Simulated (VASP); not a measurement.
Here is a VASP 6.6.1 calculation.

The input INCAR:

```
SYSTEM = Cu2O
PREC = Accurate
ENCUT = 600
EDIFF = 1E-8
ISMEAR = 0
SIGMA = 0.01
LREAL = .FALSE.
LASPH = .TRUE.
NELM = 120
ALGO = Normal
ISIF = 3
LWAVE = .FALSE.
LCHARG = .FALSE.
GGA = RE
IBRION = 6
NFREE = 2
POTIM = 0.015
NSW = 1
GGA_COMPAT = .FALSE.
```

File KPOINTS:

```
Automatic mesh
0
G
  6 6 6
  0 0 0
```

Contents of POSCAR:

```
Cu2O
1.0
    4.2600000000      0.0000000000      0.0000000000
    0.0000000000      4.2600000000      0.0000000000
    0.0000000000      0.0000000000      4.2600000000
Cu O
4 2
Direct
    0.2500000000      0.2500000000      0.2500000000
    0.2500000000      0.7500000000      0.7500000000
    0.7500000000      0.7500000000      0.2500000000
    0.7500000000      0.2500000000      0.7500000000
    0.0000000000      0.0000000000      0.0000000000
    0.5000000000      0.5000000000      0.5000000000
```

Potentials or basis: VASP PAW PBE potentials, release 64 (Cu, O).

Command:

```bash
$ cat potpaw_PBE.64/Cu/POTCAR potpaw_PBE.64/O/POTCAR > POTCAR
$ mpirun -np 1 vasp_std > vasp.out
```

(1) What does it give for the elastic constants C11, C12, C44?

(2) Predict the Voigt bulk modulus.

(3) What does it give for the highest phonon frequency at Γ, LO-TO splitting left out?

Results:

(1) 140, 129, 1 GPa.

(2) 132 GPa.

(3) 648 cm⁻¹.

Note on the elastic constants: the cell is under a pressure of 7.1 GPa, the mean of the first three numbers on OUTCAR's first "in kB" line. VASP's IBRION = 6 tables leave the pressure out of the nine constants of the upper-left block (C11, C12, …, C33). This is a convention, and it matters only for a stressed cell: the moduli and the test of stability need the slopes of stress against strain, which include it. So 7.1 GPa was added to those nine, and the others, such as C44, are unchanged. That makes C11 140 GPa in place of 133, and the Voigt bulk modulus 132 GPa in place of 125.

Caveat: the cell is under stress, which shifts elastic constants; the PAW data sets were made with another functional, which shifts forces and pressure a little.

The revPBE elastic-constant run behind this (6 atoms in its input) needed 50 min (wall time) on one MPI rank of virtual AMD Turin. The host was shared, so the time is rough.
